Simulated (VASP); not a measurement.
# Al3InAs4 (Cm) in VASP: notebook

The runs below take Al3InAs4 through single point, with PBE.

Everything below comes from runs of VASP 6.6.1. Logs are shortened: lines on timing, memory, paths and dates and some standing lists are left out, and cuts for length are marked.

### 1 The cell of the first run

Symmetry: Cm, No. 8, monoclinic system. The conventional cell has a = 13.509 Å, b = 4.073 Å, c = 7.055 Å, α = 90.00°, β = 100.02°, γ = 90.00°. In (site symmetry m) has 4 As at 2.49 Å within 3.3 Å. Within 3.3 Å of Al (site symmetry m) lie 4 As at 2.49 Å. Al (site symmetry m) has 4 As at 2.49 Å within 3.3 Å. Al (site symmetry m) has 4 As at 2.49 Å within 3.3 Å. As (site symmetry m) has 2 Al at 2.49 Å and 2 In at 2.49 Å within 3.3 Å. As (site symmetry m) has 1 In at 2.49 Å and 3 Al at 2.49 Å within 3.3 Å. As (site symmetry m) has 3 Al at 2.49 Å and 1 In at 2.49 Å within 3.3 Å. Within 3.3 Å of As (site symmetry m) lie 4 Al at 2.49 Å.

### 2 Single point, PBE

INCAR reads:

```
SYSTEM = Al3InAs4
PREC = Accurate
ENCUT = 500
EDIFF = 1E-6
ISMEAR = 0
SIGMA = 0.1
LREAL = .FALSE.
LASPH = .TRUE.
NELM = 120
ALGO = Normal
ISIF = 2
LWAVE = .FALSE.
LCHARG = .FALSE.
GGA = PE
NBANDS = 31
GGA_COMPAT = .FALSE.
```

KPOINTS reads:

```
regular mesh
0
G
  6 6 4
  0 0 0
```

POSCAR reads:

```
Al3InAs4
1.0
    0.0000000000      2.8801250000     -2.8801250000
   -2.8801250000     -5.7602500000     -2.8801250000
   -5.7602500000      2.8801250000      2.8801250000
In Al As
1 3 4
Direct
    0.7500000000      0.5000000000      0.2500000000
    0.0000000000      0.0000000000      0.0000000000
    0.2500000000      0.5000000000      0.7500000000
    0.5000000000      0.0000000000      0.5000000000
    0.3125000000      0.6250000000      0.4375000000
    0.5625000000      0.1250000000      0.1875000000
    0.8125000000      0.6250000000      0.9375000000
    0.0625000000      0.1250000000      0.6875000000
```

Potentials or basis: VASP PAW PBE potentials, release 64 (In_d, Al, As).

Run with:

```bash
$ cat potpaw_PBE.64/In_d/POTCAR potpaw_PBE.64/Al/POTCAR potpaw_PBE.64/As/POTCAR > POTCAR
$ mpirun -np 1 vasp_std > vasp.out
```

OUTCAR:

```text
SYSTEM = Al3InAs4
   PREC = Accurate
   ENCUT = 500
   EDIFF = 1E-6
   ISMEAR = 0
   LREAL = .FALSE.
   LASPH = .TRUE.
   NELM = 120
   ISIF = 2
   GGA = PE

 ion  position               nearest neighbor table
   1  0.750  0.500  0.250-   5 2.49   7 2.49   6 2.49   5 2.49
   2  0.000  0.000  0.000-   6 2.49   8 2.49   7 2.49   6 2.49
   3  0.250  0.500  0.750-   7 2.49   5 2.49   7 2.49   8 2.49
   4  0.500  0.000  0.500-   8 2.49   6 2.49   5 2.49   8 2.49
   5  0.312  0.625  0.438-   3 2.49   1 2.49   4 2.49   1 2.49
   6  0.562  0.125  0.188-   4 2.49   2 2.49   1 2.49   2 2.49
   7  0.812  0.625  0.938-   1 2.49   3 2.49   3 2.49   2 2.49
   8  0.062  0.125  0.688-   2 2.49   4 2.49   4 2.49   3 2.49

  LATTYP: Found a base centered monoclinic cell.
 ALAT       =    13.5089836903
 B/A-ratio  =     0.3015113446
 C/A-ratio  =     0.5222329679
 COS(beta)  =    -0.1740776560

  Lattice vectors:

 A1 = (  -2.8801250000,  -2.8801250000,  -5.7602500000)
 A2 = (  -2.8801250000,  -5.7602500000,  -2.8801250000)
 A3 = (  -5.7602500000,   2.8801250000,   2.8801250000)

Analysis of symmetry for initial positions (statically):
=====================================================================
 Subroutine PRICEL returns:
 Original cell was already a primitive cell.

 Routine SETGRP: Setting up the symmetry group for a
 base centered monoclinic supercell.

 Subroutine GETGRP returns: Found  2 space group operations
 (whereof  2 operations were pure point group operations)
 out of a pool of  4 trial point group operations.

The static configuration has the point symmetry C_1h.

Analysis of symmetry for dynamics (positions and initial velocities):
=====================================================================
 Subroutine PRICEL returns:
 Original cell was already a primitive cell.

 Routine SETGRP: Setting up the symmetry group for a
 base centered monoclinic supercell.

 Subroutine GETGRP returns: Found  2 space group operations
 (whereof  2 operations were pure point group operations)
 out of a pool of  4 trial point group operations.

The dynamic configuration has the point symmetry C_1h.

 Subroutine INISYM returns: Found  2 space group operations
 (whereof  2 operations are pure point group operations),
 and found     1 'primitive' translations

----------------------------------------------------------------------------------------

                                     Primitive cell

  volume of cell :     191.1279

  direct lattice vectors                    reciprocal lattice vectors
     0.000000000  2.880125000 -2.880125000    -0.043400894  0.130202682 -0.217004470
    -2.880125000 -5.760250000 -2.880125000    -0.086801788 -0.086801788 -0.086801788
    -5.760250000  2.880125000  2.880125000    -0.130202682  0.043400894  0.043400894

  length of vectors
     4.073111836  7.054836645  7.054836645     0.256763152  0.150345107  0.143944481

  position of ions in fractional coordinates (direct lattice)
     0.750000000  0.500000000  0.250000000
     0.000000000  0.000000000  0.000000000
     0.250000000  0.500000000  0.750000000
     0.500000000  0.000000000  0.500000000
     0.312500000  0.625000000  0.437500000
     0.562500000  0.125000000  0.187500000
     0.812500000  0.625000000  0.937500000
     0.062500000  0.125000000  0.687500000

  ion indices of the primitive-cell ions
   primitive index   ion index
                 1           1
                 2           2
                 3           3
                 4           4
                 5           5
                 6           6
                 7           7
                 8           8

----------------------------------------------------------------------------------------

 KPOINTS: regular mesh

Automatic generation of k-mesh.
 Grid dimensions read from file:
 generate k-points for:    6    6    4

 Generating k-lattice:

  Cartesian coordinates                     Fractional coordinates (reciprocal lattice)
    -0.007233482  0.021700447 -0.036167412     0.166666667  0.000000000 -0.000000000
    -0.014466965 -0.014466965 -0.014466965     0.000000000  0.166666667  0.000000000
    -0.032550671  0.010850224  0.010850224     0.000000000  0.000000000  0.250000000

  Length of vectors
     0.042793859  0.025057518  0.035986120

  Shift w.r.t. Gamma in fractional coordinates (k-lattice)
     0.000000000  0.000000000  0.000000000

 Subroutine IBZKPT returns following result:
 ===========================================

 Found     47 irreducible k-points:

 Following reciprocal coordinates:
            Coordinates               Weight
  0.000000  0.000000  0.000000      1.000000
  0.166667  0.000000  0.000000      4.000000
  0.333333  0.000000  0.000000      4.000000
  0.500000 -0.000000  0.000000      2.000000
  0.000000  0.166667 -0.000000      2.000000
  0.166667  0.166667 -0.000000      4.000000
[... 16 lines left out ...]
  0.500000  0.166667  0.250000      4.000000
 -0.333333  0.166667  0.250000      4.000000
 [... further k-points ...]
   k-points           NKPTS =     47   k-points in BZ     NKDIM =     47   number of bands    NBANDS=     31
   number of dos      NEDOS =    301   number of ions     NIONS =      8
   total plane-waves  NPLWV =  87480
   dimension x,y,z NGX =    30 NGY =   54 NGZ =   54
   dimension x,y,z NGXF=    60 NGYF=  108 NGZF=  108
   ions per type =               1   3   4
   NGX,Y,Z   is equivalent  to a cutoff of  12.24, 12.73, 12.73 a.u.
   NGXF,Y,Z  is equivalent  to a cutoff of  24.49, 25.45, 25.45 a.u.
 SYSTEM =  Al3InAs4
   PREC   = accura    normal or accurate (medium, high low for compatibility)
   ISTART =      0    job   : 0-new  1-cont  2-samecut
   ICHARG =      2    charge: 1-file 2-atom 10-const
   ISPIN  =      1    spin polarized calculation?
   LNONCOLLINEAR =      F non collinear calculations
   LSORBIT =      F    spin-orbit coupling
   LASPH  =      T    aspherical Exc in radial PAW
   ENCUT  =  500.0 eV  36.75 Ry    6.06 a.u.   7.43 12.86 12.86*2*pi/ulx,y,z
   NELM   =    120;   NELMIN=  2; NELMDL= -5     # of ELM steps
   EDIFF  = 0.1E-05   stopping-criterion for ELM
   LREAL  =      F    real-space projection
   EDIFFG = 0.1E-04   stopping-criterion for IOM
   NSW    =      0    number of steps for IOM
   IBRION =     -1    ionic relax: 0-MD 1-quasi-New 2-CG
   NFREE  =      0    steps in history (QN), initial steepest desc. (CG)
   ISIF   =      2    stress and relaxation
   ISYM   =      2    0-nonsym 1-usesym 2-fastsym
   POTIM  = 0.5000    time-step for ionic-motion
   TEBEG  =    0.0;   TEEND  =   0.0 temperature during run
   PSTRESS=    0.0 pullay stress
   NELECT =      42.0000    total number of electrons
   NUPDOWN=      -1.0000    fix difference up-down
   EMIN   =  10.00;   EMAX   =-10.00  energy-range for DOS
   EFERMI =   0.00;   METHOD = LEGACY
   ISMEAR =     0;   SIGMA  =   0.10  broadening in eV -4-tet -1-fermi 0-gaus
   EFERMI_NEDOS =   21; number of points for ismear=-14 and -15
   IALGO  =     38    algorithm
   IMIX   =      4    mixing-type and parameters
     AMIX     =   0.40;   BMIX     =  1.00
     AMIX_MAG =   1.60;   BMIX_MAG =  1.00
  volume/ion in A,a.u.               =      23.89       161.22
  Fermi-wavevector in a.u.,A,eV,Ry     =   0.987908  1.866876 13.278778  0.975963
  Thomas-Fermi vector in A             =   2.119396
   LORBIT       =      0    0 simple, 1 ext, 2 COOP (PROOUT), +10 PAW based schemes
   GGA     = PE    functional components
   LHFCALC =     F    Hartree Fock is set to
   AEXX    =    0.0000 exact exchange contribution
   IVDW    =     0    specifies the selected vdW correction
   LEPSILON=     F    determine dielectric tensor
   LRPA    =     F    only Hartree local field effects (RPA)
 non-spin polarized calculation
 Gauss-broadening in eV      SIGMA  =   0.10
  energy-cutoff  :      500.00
  volume of cell :      191.13
 maximum number of plane-waves:      4890
 NGX is ok and might be reduce to    30

 number of electron      41.9999997 magnetization

 Free energy of the ion-electron system (eV)
  ---------------------------------------------------
  ext. energy  EPLUGINS =         0.00000000
  ---------------------------------------------------
  free energy    TOTEN  =       -35.38870060 eV

  energy without entropy =      -35.38870060  energy(sigma->0) =      -35.38870060

 E-fermi :   4.6167     XC(G=0):  -9.0676

 val. band max:        4.1423792997   @ k =   0.0000   0.0000   0.0000
 cond. band min:       5.4981629762   @ k =   0.0000   0.0000   0.0000
 fundamental gap:      1.3557836765
 Fermi energy:         4.6167302012

 k-point     1 :       0.0000    0.0000    0.0000
  band No.  band energies     occupation
      1     -10.3000      2.00000
      2     -10.2322      2.00000
      3     -10.1368      2.00000
      4     -10.0271      2.00000
      5     -10.0038      2.00000
      6      -7.8180      2.00000
[... 23 lines left out ...]
     30       8.8027      0.00000
     31       8.9302      0.00000

 k-point     2 :       0.1667    0.0000    0.0000
  band No.  band energies     occupation
      1     -10.2899      2.00000
      2     -10.2292      2.00000
      3     -10.1536      2.00000
      4     -10.0224      2.00000
      5     -10.0114      2.00000
      6      -7.6089      2.00000
[... 23 lines left out ...]
     30       8.7117      0.00000
     31       9.0467      0.00000

 k-point     3 :       0.3333    0.0000    0.0000
  band No.  band energies     occupation
      1     -10.2917      2.00000
      2     -10.2231      2.00000
      3     -10.1638      2.00000
      4     -10.0266      2.00000
      5     -10.0108      2.00000
      6      -7.0415      2.00000
[... 23 lines left out ...]
     30       9.6058      0.00000
     31       9.7383      0.00000

 k-point     4 :       0.5000   -0.0000    0.0000
  band No.  band energies     occupation
      1     -10.3035      2.00000
      2     -10.2201      2.00000
      3     -10.1582      2.00000
      4     -10.0341      2.00000
      5     -10.0037      2.00000
      6      -6.4005      2.00000
[... 23 lines left out ...]
     30       9.5829      0.00000
     31       9.6964      0.00000

 k-point     5 :       0.0000    0.1667   -0.0000
  band No.  band energies     occupation
      1     -10.2999      2.00000
      2     -10.2328      2.00000
      3     -10.1368      2.00000
      4     -10.0271      2.00000
      5     -10.0038      2.00000
      6      -7.7496      2.00000
[... 23 lines left out ...]
     30       8.6866      0.00000
     31       8.8276      0.00000
[... 542 lines left out ...]
     30       9.0828      0.00000
     31       9.3753      0.00000

 k-point    22 :       0.3333    0.1667    0.2500
  band No.  band energies     occupation
      1     -10.2931      2.00000
      2     -10.2229      2.00000
      3     -10.1627      2.00000
      4     -10.0267      2.00000
      5     -10.0108      2.00000
      6      -6.7517      2.00000
[... 23 lines left out ...]
     30       9.1744      0.00000
     31       9.2318      0.00000

 k-point    23 :       0.5000    0.1667    0.2500
  band No.  band energies     occupation
      1     -10.3040      2.00000
      2     -10.2195      2.00000
      3     -10.1582      2.00000
      4     -10.0342      2.00000
      5     -10.0036      2.00000
      6      -6.3877      2.00000
[... 23 lines left out ...]
     30       9.4749      0.00000
     31       9.9533      0.00000

 k-point    24 :      -0.3333    0.1667    0.2500
  band No.  band energies     occupation
      1     -10.2923      2.00000
      2     -10.2222      2.00000
      3     -10.1642      2.00000
      4     -10.0267      2.00000
      5     -10.0107      2.00000
      6      -6.9924      2.00000
[... 23 lines left out ...]
     30       9.3688      0.00000
     31       9.8289      0.00000

 [... further k-points ...]
[... 5 lines left out ...]
  --------------------------------------------------------------------------------------
  -------------------------------------------------------------------------------------
  Total        4.1660873      4.2603817      4.2603817     -0.0016183     -0.0775944     -0.0016183
  in kB       34.9232741     35.7137208     35.7137208     -0.0135659     -0.6504547     -0.0135661
  external PRESSURE =      35.4502385 kB  Pullay stress =       0.0000000 kB

 VOLUME and BASIS-vectors are now :
 -----------------------------------------------------------------------------
  energy-cutoff  :      500.00
  volume of cell :      191.13
      direct lattice vectors                 reciprocal lattice vectors
     0.000000000  2.880125000 -2.880125000    -0.043400894  0.130202682 -0.217004470
    -2.880125000 -5.760250000 -2.880125000    -0.086801788 -0.086801788 -0.086801788
    -5.760250000  2.880125000  2.880125000    -0.130202682  0.043400894  0.043400894

 POSITION                                       TOTAL-FORCE (eV/Angst)
 -----------------------------------------------------------------------------------
     -2.88013      0.00000     -2.88013        -0.071945     -0.013558     -0.013558
      0.00000      0.00000      0.00000         0.049657      0.034407      0.034407
     -5.76025      0.00000      0.00000         0.006545     -0.060144     -0.060144
     -2.88013      2.88013      0.00000         0.022158      0.039610      0.039610
     -4.32019     -1.44006     -1.44006        -1.781127      0.004774      0.004774
     -1.44006      1.44006     -1.44006         0.891166      0.897841      0.897841
     -7.20031      1.44006     -1.44006         0.894590     -0.884170     -0.884170
     -4.32019      1.44006      1.44006        -0.011045     -0.018759     -0.018759
 -----------------------------------------------------------------------------------
    total drift:                                0.000057      0.000123      0.000130

  FREE ENERGIE OF THE ION-ELECTRON SYSTEM (eV)
  ---------------------------------------------------
  free  energy   TOTEN  =       -35.3887005977 eV

  energy  without entropy=      -35.3887005977  energy(sigma->0) =      -35.38870060
```

Run time: 6.7 min. Hardware: 1 thread of Oxide Virtual Turin-like, shared host; peak memory 0.39 GiB.

What came out:

```
Free energy            : -35.3887 eV
Pressure               : 3.5 GPa
Largest force          : 1.781 eV/Å
Band gap on the k mesh : 1.36 eV
```

Forces on the atoms (eV/Å):
```
In  -0.072 -0.014 -0.014
Al   0.050  0.034  0.034
Al   0.007 -0.060 -0.060
Al   0.022  0.040  0.040
As  -1.781  0.005  0.005
As   0.891  0.898  0.898
As   0.895 -0.884 -0.884
As  -0.011 -0.019 -0.019
```

Caveat: the cell stands under pressure; spin-orbit coupling is left out, which moves the levels of the heavy elements; forces of over 1 eV/Å act on the atoms, so gaps and moduli don't describe the material at rest. A k mesh can miss the band edges.

(Part 1 of 2 ends here.)
